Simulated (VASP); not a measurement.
Write the native input for VASP 6.6.1 that does the following.

| Property | Result |
| --- | --- |
| Task | single point |
| Functional | PBE |
| Dispersion | D4 |
| Potentials or basis | VASP PAW PBE potentials, release 64 (S, Hf_pv) |
| Cutoff | 400 eV |
| k mesh | 12 × 12 × 1 |
| Occupations | gaussian, width 0.04 eV |
| Spin | no spin polarisation |
| Dipole correction | yes |
| Further INCAR settings | ALGO = Normal; EDIFF = 1e-06; NBANDS = 18; NELMDL = -8 |

The structure of HfS2 lies in POSCAR:

```
HfS2
1.0
    3.6412541697      0.0000000000      0.0000000000
   -1.8206270848      3.1534186126      0.0000000000
    0.0000000000      0.0000000000     23.9800000000
S Hf
2 1
Direct
    0.3333333333      0.6666666667      0.3158036764
    0.6666666667      0.3333333333      0.4361658285
    0.0000000000      0.0000000000      0.3760082960
```

These files were run (other wordings do the same):

INCAR

```
PREC     = Accurate       # precision mode
ENCUT    = 400            # plane-wave cutoff, eV
EDIFF    = 1E-6           # SCF threshold, eV
ISMEAR   = 0              # smearing method
SIGMA    = 0.04           # smearing width, eV
LREAL    = F              # projectors in reciprocal space
LASPH    = T              # aspherical terms in the spheres
NELM     = 120            # most SCF steps
ALGO     = Normal         # electronic algorithm
ISIF     = 2              # what is computed and relaxed
LWAVE    = F              # write WAVECAR
LCHARG   = F              # write CHGCAR
LDIPOL   = T            
IDIPOL   = 3            
DIPOL    = 0.5 0.5 0.376
GGA      = PE             # functional
IVDW     = 13             # dispersion correction
NBANDS   = 18             # bands
GGA_COMPAT= F            
NELMDL   = -8
```

KPOINTS

```
regular mesh
0
Gamma
  12 12 1
```

Potentials or basis: VASP PAW PBE potentials, release 64 (S, Hf_pv).

Launch:

```console
$ cat potpaw_PBE.64/S/POTCAR potpaw_PBE.64/Hf_pv/POTCAR > POTCAR
$ mpirun -np 1 vasp_std > vasp.out
```

Results of the run:

```
Largest force              : 0.065 eV/Å
Band gap on the k mesh     : 1.31 eV (least direct gap 2.09 eV)
Dispersion energy per atom : -0.194 eV
```

Caveat: spin-orbit coupling is left out, which moves the levels of the heavy elements.

It took 66 s on 1 thread of Intel Xeon 8481C, with other jobs on the host, peak memory 0.29 GiB.
